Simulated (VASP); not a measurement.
# Mg (Fm-3m) in VASP: notebook, part 2 of 3

VASP 6.6.1.

## 3. Single point, PBEsol

This run uses another cell than the first one, of 22.47 Å³/atom.

File INCAR:

```
SYSTEM = Mg
PREC = Accurate
ENCUT = 520
EDIFF = 1E-6
ISMEAR = 0
SIGMA = 0.1
LREAL = .FALSE.
LASPH = .TRUE.
NELM = 80
ALGO = Normal
ISIF = 2
LWAVE = .FALSE.
LCHARG = .FALSE.
GGA = PS
NBANDS = 7
```

File KPOINTS:

```
regular mesh
0
G
  10 10 10
  0 0 0
```

File POSCAR:

```
Mg
1.0
    0.0000000000      2.2396490650      2.2396490650
    2.2396490650      0.0000000000      2.2396490650
    2.2396490650      2.2396490650      0.0000000000
Mg
1
Direct
    0.0000000000      0.0000000000      0.0000000000
```

Potentials or basis: VASP PAW PBE potentials, release 64 (Mg).

Run with:

```sh
$ cat potpaw_PBE.64/Mg/POTCAR > POTCAR
$ mpirun -np 1 vasp_std > vasp.out
```

It took 7.7 s on 1 thread of Intel Xeon 8259CL, shared host; peak memory 0.13 GiB.

It converged, with:

* Free energy: -1.7123 eV
* Pressure: 0.3 GPa
* Band gap on the k mesh: zero (bands 1 and 2 overlap by 2.13 eV)

Levels at points of the mesh, in eV from the Fermi level:
| k point | band 1 | band 2 | band 3 | band 4 | band 5 |
| --- | --- | --- | --- | --- | --- |
| (0.00, 0.00, 0.00) | -7.09 | 12.40 | 12.40 | 12.40 | 14.45 |
| (0.50, 0.00, 0.00) | -1.82 | -1.36 | 11.29 | 11.29 | 12.22 |
| (0.50, 0.50, 0.00) | -0.30 | 0.73 | 6.06 | 6.98 | 6.98 |

Caveat: the PAW data sets were made with another functional, which shifts forces and pressure a little.

## 4. Relaxation of cell and atoms, PBEsol

File INCAR:

```
  ALGO = Normal
  EDIFF = 1E-7
  EDIFFG = -0.05
  ENCUT = 600
  GGA = PS
  IBRION = 2
  ISIF = 3
  ISMEAR = 0
  LASPH = T
  LCHARG = F
  LREAL = F
  LWAVE = F
  NELM = 60
  NSW = 80
  PREC = Accurate
  SIGMA = 0.1
```

File KPOINTS:

```
k-points
0
Gamma
  10 10 10
```

File POSCAR:

```
Mg
1.0
    0.0000000000      1.8878987010      1.8878987010
    1.8878987010      0.0000000000      1.8878987010
    1.8878987010      1.8878987010      0.0000000000
Mg
1
Direct
    0.0000000000      0.0000000000      0.0000000000
```

Potentials or basis: VASP PAW PBE potentials, release 64 (Mg).

Run with:

```sh
$ cat potpaw_PBE.64/Mg/POTCAR > POTCAR
$ mpirun -np 1 vasp_std > vasp.out
```

OUTCAR:

```text
EDIFF = 1E-7
   EDIFFG = -0.05
   ENCUT = 600
   GGA = PS
   IBRION = 2
   ISIF = 3
   ISMEAR = 0
   LASPH = T
   LREAL = F
   NELM = 60
   NSW = 80
   PREC = Accurate

 ion  position               nearest neighbor table
   1  0.000  0.000  0.000-

  LATTYP: Found a face centered cubic cell.
 ALAT       =     3.7757974020

  Lattice vectors:

 A1 = (   0.0000000000,   1.8878987010,   1.8878987010)
 A2 = (   1.8878987010,   0.0000000000,   1.8878987010)
 A3 = (   1.8878987010,   1.8878987010,   0.0000000000)

Analysis of symmetry for initial positions (statically):
=====================================================================
 Subroutine PRICEL returns:
 Original cell was already a primitive cell.

 Routine SETGRP: Setting up the symmetry group for a
 face centered cubic supercell.

 Subroutine GETGRP returns: Found 48 space group operations
 (whereof 48 operations were pure point group operations)
 out of a pool of 48 trial point group operations.

The static configuration has the point symmetry O_h .

Analysis of symmetry for dynamics (positions and initial velocities):
=====================================================================
 Subroutine PRICEL returns:
 Original cell was already a primitive cell.

 Routine SETGRP: Setting up the symmetry group for a
 face centered cubic supercell.

 Subroutine GETGRP returns: Found 48 space group operations
 (whereof 48 operations were pure point group operations)
 out of a pool of 48 trial point group operations.

The dynamic configuration has the point symmetry O_h .

 Subroutine INISYM returns: Found 48 space group operations
 (whereof 48 operations are pure point group operations),
 and found     1 'primitive' translations

----------------------------------------------------------------------------------------

                                     Primitive cell

  volume of cell :      13.4576

  direct lattice vectors                    reciprocal lattice vectors
     0.000000000  1.887898701  1.887898701    -0.264844718  0.264844718  0.264844718
     1.887898701  0.000000000  1.887898701     0.264844718 -0.264844718  0.264844718
     1.887898701  1.887898701  0.000000000     0.264844718  0.264844718 -0.264844718

  length of vectors
     2.669891947  2.669891947  2.669891947     0.458724509  0.458724509  0.458724509

  position of ions in fractional coordinates (direct lattice)
     0.000000000  0.000000000  0.000000000

  ion indices of the primitive-cell ions
   primitive index   ion index
                 1           1

----------------------------------------------------------------------------------------

 KPOINTS: k-points

Automatic generation of k-mesh.
 Grid dimensions read from file:
 generate k-points for:   10   10   10

 Generating k-lattice:

  Cartesian coordinates                     Fractional coordinates (reciprocal lattice)
    -0.026484472  0.026484472  0.026484472     0.100000000  0.000000000  0.000000000
     0.026484472 -0.026484472  0.026484472     0.000000000  0.100000000  0.000000000
     0.026484472  0.026484472 -0.026484472     0.000000000  0.000000000  0.100000000

  Length of vectors
     0.045872451  0.045872451  0.045872451

  Shift w.r.t. Gamma in fractional coordinates (k-lattice)
     0.000000000  0.000000000  0.000000000

 Subroutine IBZKPT returns following result:
 ===========================================

 Found     47 irreducible k-points:

 Following reciprocal coordinates:
            Coordinates               Weight
  0.000000  0.000000  0.000000      1.000000
  0.100000  0.000000  0.000000      8.000000
  0.200000  0.000000  0.000000      8.000000
  0.300000  0.000000  0.000000      8.000000
  0.400000  0.000000  0.000000      8.000000
  0.500000  0.000000  0.000000      4.000000
[... 16 lines left out ...]
  0.300000  0.300000  0.000000      6.000000
  0.400000  0.300000  0.000000     24.000000
 [... further k-points ...]
   k-points           NKPTS =     47   k-points in BZ     NKDIM =     47   number of bands    NBANDS=      5
   number of dos      NEDOS =    301   number of ions     NIONS =      1
   total plane-waves  NPLWV =  13824
   dimension x,y,z NGX =    24 NGY =   24 NGZ =   24
   dimension x,y,z NGXF=    48 NGYF=   48 NGZF=   48
   ions per type =               1
   NGX,Y,Z   is equivalent  to a cutoff of  14.94, 14.94, 14.94 a.u.
   NGXF,Y,Z  is equivalent  to a cutoff of  29.89, 29.89, 29.89 a.u.
 SYSTEM =  unknown system
   PREC   = accura    normal or accurate (medium, high low for compatibility)
   ISTART =      0    job   : 0-new  1-cont  2-samecut
   ICHARG =      2    charge: 1-file 2-atom 10-const
   ISPIN  =      1    spin polarized calculation?
   LNONCOLLINEAR =      F non collinear calculations
   LSORBIT =      F    spin-orbit coupling
   LASPH  =      T    aspherical Exc in radial PAW
   ENCUT  =  600.0 eV  44.10 Ry    6.64 a.u.   5.33  5.33  5.33*2*pi/ulx,y,z
   NELM   =     60;   NELMIN=  2; NELMDL= -5     # of ELM steps
   EDIFF  = 0.1E-06   stopping-criterion for ELM
   LREAL  =      F    real-space projection
   EDIFFG = -.5E-01   stopping-criterion for IOM
   NSW    =     80    number of steps for IOM
   IBRION =      2    ionic relax: 0-MD 1-quasi-New 2-CG
   NFREE  =      1    steps in history (QN), initial steepest desc. (CG)
   ISIF   =      3    stress and relaxation
   ISYM   =      2    0-nonsym 1-usesym 2-fastsym
   POTIM  = 0.5000    time-step for ionic-motion
   TEBEG  =    0.0;   TEEND  =   0.0 temperature during run
   PSTRESS=    0.0 pullay stress
   NELECT =       2.0000    total number of electrons
   NUPDOWN=      -1.0000    fix difference up-down
   EMIN   =  10.00;   EMAX   =-10.00  energy-range for DOS
   EFERMI =   0.00;   METHOD = LEGACY
   ISMEAR =     0;   SIGMA  =   0.10  broadening in eV -4-tet -1-fermi 0-gaus
   EFERMI_NEDOS =   21; number of points for ismear=-14 and -15
   IALGO  =     38    algorithm
   IMIX   =      4    mixing-type and parameters
     AMIX     =   0.40;   BMIX     =  1.00
     AMIX_MAG =   1.60;   BMIX_MAG =  1.00
  volume/ion in A,a.u.               =      13.46        90.82
  Fermi-wavevector in a.u.,A,eV,Ry     =   0.867154  1.638683 10.230979  0.751956
  Thomas-Fermi vector in A             =   1.985647
   LORBIT       =      0    0 simple, 1 ext, 2 COOP (PROOUT), +10 PAW based schemes
   GGA     = PS    functional components
   LHFCALC =     F    Hartree Fock is set to
   AEXX    =    0.0000 exact exchange contribution
   IVDW    =     0    specifies the selected vdW correction
   LEPSILON=     F    determine dielectric tensor
   LRPA    =     F    only Hartree local field effects (RPA)
 conjugate gradient relaxation of ions
 non-spin polarized calculation
 Gauss-broadening in eV      SIGMA  =   0.10
  energy-cutoff  :      600.00
  volume of cell :       13.46
 maximum number of plane-waves:       464
 NGX is ok and might be reduce to    24
   NGX = 11   NGY = 11   NGZ = 11

--------------------------------------- Ionic step        1  -------------------------------------------

 number of electron       2.0000000 magnetization

 Free energy of the ion-electron system (eV)
  ---------------------------------------------------
  ext. energy  EPLUGINS =         0.00000000
  ---------------------------------------------------
  free energy    TOTEN  =        -0.71966162 eV

  energy without entropy =       -0.71814063  energy(sigma->0) =       -0.71890113

 E-fermi :   6.1743     XC(G=0): -10.4025

 val. band max:        6.1713262154   @ k =  -0.4000   0.5000   0.1000
 cond. band min:       6.2888500076   @ k =  -0.4000   0.2000   0.0000
 fundamental gap:      0.1175237922
 Fermi energy:         6.1743468077

 k-point     1 :       0.0000    0.0000    0.0000
  band No.  band energies     occupation
      1      -3.4647      2.00000
      2      22.1259      0.00000
      3      22.1259      0.00000
      4      22.1259      0.00000
      5      25.3060      0.00000

 k-point     2 :       0.1000    0.0000    0.0000
  band No.  band energies     occupation
      1      -3.1455      2.00000
      2      18.9755      0.00000
      3      21.9123      0.00000
      4      21.9123      0.00000
      5      25.9457      0.00000
[... 278 lines left out ...]
  energy  without entropy=       -1.7087975770  energy(sigma->0) =       -1.70998360

--------------------------------------- Ionic step        4  -------------------------------------------

 number of electron       2.0000000 magnetization

 Free energy of the ion-electron system (eV)
  ---------------------------------------------------
  ext. energy  EPLUGINS =         0.00000000
  ---------------------------------------------------
  free energy    TOTEN  =        -1.71226294 eV

  energy without entropy =       -1.70992687  energy(sigma->0) =       -1.71109491

 E-fermi :   2.7222     XC(G=0):  -8.5741

 val. band max:        2.6899260812   @ k =  -0.4000   0.5000   0.1000
 cond. band min:       2.8101734741   @ k =  -0.3000   0.4000   0.1000
 fundamental gap:      0.1202473929
 Fermi energy:         2.7222098294

 k-point     1 :       0.0000    0.0000    0.0000
  band No.  band energies     occupation
      1      -4.3267      2.00000
      2      15.0693      0.00000
      3      15.0693      0.00000
      4      15.0693      0.00000
      5      17.4353      0.00000

 k-point     2 :       0.1000    0.0000    0.0000
  band No.  band energies     occupation
      1      -4.1026      2.00000
      2      12.4462      0.00000
      3      14.6435      0.00000
      4      14.6435      0.00000
      5      16.9438      0.00000
[... 204 lines left out ...]
  FREE ENERGIE OF THE ION-ELECTRON SYSTEM (eV)
  ---------------------------------------------------
  free  energy   TOTEN  =        -1.7122629392 eV

  energy  without entropy=       -1.7099268727  energy(sigma->0) =       -1.71109491

 reached required accuracy - stopping structural energy minimisation
```

OSZICAR:

```text
N       E                     dE             d eps       ncg     rms          rms(c)
DAV:   1     0.629390338273E+00    0.62939E+00   -0.11283E+03   535   0.344E+02
DAV:   2    -0.748224533825E+00   -0.13776E+01   -0.12480E+01   650   0.226E+01
DAV:   3    -0.755576906753E+00   -0.73524E-02   -0.73481E-02   575   0.176E+00
DAV:   4    -0.755593590336E+00   -0.16684E-04   -0.16683E-04   595   0.673E-02
[... 25 lines left out ...]
       N       E                     dE             d eps       ncg     rms          rms(c)
DAV:   1    -0.171229749979E+01   -0.11279E-02   -0.83510E-03   600   0.499E-01    0.289E-02
DAV:   2    -0.171227925407E+01    0.18246E-04   -0.27954E-05   485   0.458E-02    0.185E-02
DAV:   3    -0.171226286315E+01    0.16391E-04   -0.26295E-06   565   0.974E-03    0.878E-04
DAV:   4    -0.171226293921E+01   -0.76055E-07   -0.27272E-08   345   0.116E-03
   4 F= -.17122629E+01 E0= -.17110949E+01  d E =-.992601E+00
```

CONTCAR:

```text
Mg
   1.00000000000000
     0.0000000000000000    2.2462911483502284    2.2462911483502284
     2.2462911483502284    0.0000000000000000    2.2462911483502284
     2.2462911483502284    2.2462911483502284   -0.0000000000000000
  Mg
     1
Direct
     1.0000000000000000    0.0000000000000000    1.0000000000000000

  0.00000000E+00  0.00000000E+00  0.00000000E+00
```

Wall time 19 s (1 thread of Intel Xeon 8259CL, shared host); peak memory 0.14 GiB.

Results:

- Free energy: -1.7123 eV
- Relaxed volume: 22.67 Å³/atom
- Relaxed cell: a = 3.177 Å, b = 3.177 Å, c = 3.177 Å, α = 60.00°, β = 60.00°, γ = 60.00°
- Space group after relaxing (to 0.1 Å): Fm-3m (No. 225)
- Energy gained by relaxing: 992.6 meV/atom
- Ionic steps: 4
- Pressure after relaxing: -0.1 GPa
- Band gap on the k mesh: zero (bands 1 and 2 overlap by 2.13 eV)

The path:
| step | energy change (eV) | largest force (eV/Å) | pressure (GPa) | volume (Å³) |
| --- | --- | --- | --- | --- |
| 1 | 0.0000 | 0.0000 | 52.95 | 13.46 |
| 2 | -0.9825 | 0.0000 | -2.09 | 24.11 |
| 3 | -0.9915 | 0.0000 | 0.79 | 22.18 |
| 4 | -0.9926 | 0.0000 | -0.06 | 22.67 |

Final structure:
```
Mg
1.0
     0.00000    2.24629    2.24629
     2.24629    0.00000    2.24629
     2.24629    2.24629    0.00000
Mg
1
Direct
  0.00000 0.00000 0.00000
```

Caveat: the volume moved by over 15 % at a fixed basis, so the end points are rough; the PAW data sets were made with another functional, which shifts forces and pressure a little. Zero-point motion and thermal expansion aren't in these numbers.

## 5. Single point, PBEsol

This run uses another cell than the first one, of 22.63 Å³/atom.

File INCAR:

```
PREC = Accurate ; ENCUT = 520
EDIFF = 1E-7 ; ISMEAR = 0
SIGMA = 0.1 ; LREAL = F
LASPH = T ; NELM = 60
ALGO = Normal ; ISIF = 2
LWAVE = F ; LCHARG = F
GGA = PS ; NBANDS = 7
```

File KPOINTS:

```
regular mesh
0
Gamma
  16 16 16
```

File POSCAR:

```
Mg
1.0
    0.0000000000      2.2450665873      2.2450665873
    2.2450665873      0.0000000000      2.2450665873
    2.2450665873      2.2450665873      0.0000000000
Mg
1
Direct
    0.0000000000      0.0000000000      0.0000000000
```

Run with:

```sh
$ cat potpaw_PBE.64/Mg/POTCAR > POTCAR
$ mpirun -np 1 vasp_std > vasp.out
```

Run time: 17 s. Hardware: 1 thread of Intel Xeon 8259CL, shared host; peak memory 0.15 GiB.

It converged, with:

| Item | Value |
| --- | --- |
| Free energy | -1.7098 eV |
| Pressure | 0.0 GPa |
| Band gap on the k mesh | zero (bands 1 and 2 overlap by 2.73 eV) |

Levels at points of the mesh, in eV from the Fermi level:
| k point | band 1 | band 2 | band 3 | band 4 | band 5 | band 6 |
| --- | --- | --- | --- | --- | --- | --- |
| (0.00, 0.00, 0.00) | -6.97 | 12.44 | 12.44 | 12.44 | 14.46 | 14.46 |
| (0.50, 0.00, 0.00) | -1.72 | -1.27 | 11.34 | 11.34 | 12.23 | 12.23 |
| (0.50, 0.50, 0.00) | -0.21 | 0.82 | 6.13 | 7.02 | 7.02 | 9.94 |

Caveat: the PAW data sets were made with another functional, which shifts forces and pressure a little.

(Continued in part 3 of 3.)
